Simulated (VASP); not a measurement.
Crystal: Na3Ti.

```
CELL_PARAMETERS angstrom
6.07107 0.00000 0.00000
-3.03554 5.25770 0.00000
0.00000 0.00000 4.87297
ATOMIC_POSITIONS crystal
Na 0.83300 0.66600 0.25000
Na 0.16700 0.83300 0.75000
Na 0.33400 0.16700 0.25000
Na 0.16700 0.33400 0.75000
Na 0.83300 0.16700 0.25000
Na 0.66600 0.83300 0.75000
Ti 0.33333 0.66667 0.25000
Ti 0.66667 0.33333 0.75000
```

| Item | Value |
| --- | --- |
| Program | VASP 6.6.1 |
| Task | relaxation of cell and atoms |
| Functional | PBE |
| Potentials or basis | VASP PAW PBE potentials, release 64 (Na_pv, Ti_sv) |
| Cutoff | 600 eV |
| k mesh | 3 × 3 × 4 |
| Occupations | gaussian, width 0.1 eV |
| Spin | no spin polarisation |

At the start: pressure 13.1 GPa; volume 19.44 Å³/atom.

Q: How do energy, volume and symmetry change on relaxing?

A: Over 9 steps the energy falls by 274.5 meV/atom and the volume is 28.57 Å³/atom (+46.9 %); space group P6_3/mmc (No. 194, to 0.1 Å) before and after.

Step by step:
```
step  energy change (eV)  largest force (eV/Å)  pressure (GPa)  volume (Å³)
   1              0.0000                0.0425           13.12       155.54
   2             -1.8430                0.1105            3.57       194.21
   3             -2.1381                0.1528            0.84       216.37
   4             -2.1652                0.1637            0.20       224.51
   5             -2.1666                0.1669           -0.02       227.30
   6             -2.1752                0.1412           -0.02       227.50
   7             -2.1922                0.0633           -0.02       228.10
   8             -2.1863                0.0946            0.03       229.30
   9             -2.1963                0.0025           -0.02       228.56
```

Final structure:
```
CELL_PARAMETERS angstrom
6.87154 0.00000 0.00000
-3.43577 5.95093 0.00000
0.00000 0.00000 5.58947
ATOMIC_POSITIONS crystal
Na 0.82841 0.65683 0.25000
Na 0.17159 0.82841 0.75000
Na 0.34317 0.17159 0.25000
Na 0.17159 0.34317 0.75000
Na 0.82841 0.17159 0.25000
Na 0.65683 0.82841 0.75000
Ti 0.33333 0.66667 0.25000
Ti 0.66667 0.33333 0.75000
```

Caveat: the k points lie up to 0.35 Å⁻¹ apart in the final cell; the volume moved by over 15 % at a fixed basis, so the end points are rough.

Time and hardware: the PBE cell relaxation behind this (8 atoms in its input) needed 16 min of wall time on one MPI rank of Intel Xeon 8259CL. Command: `mpirun -np 1 vasp_std > vasp.out`. The host was shared with other jobs, which can slow a run.
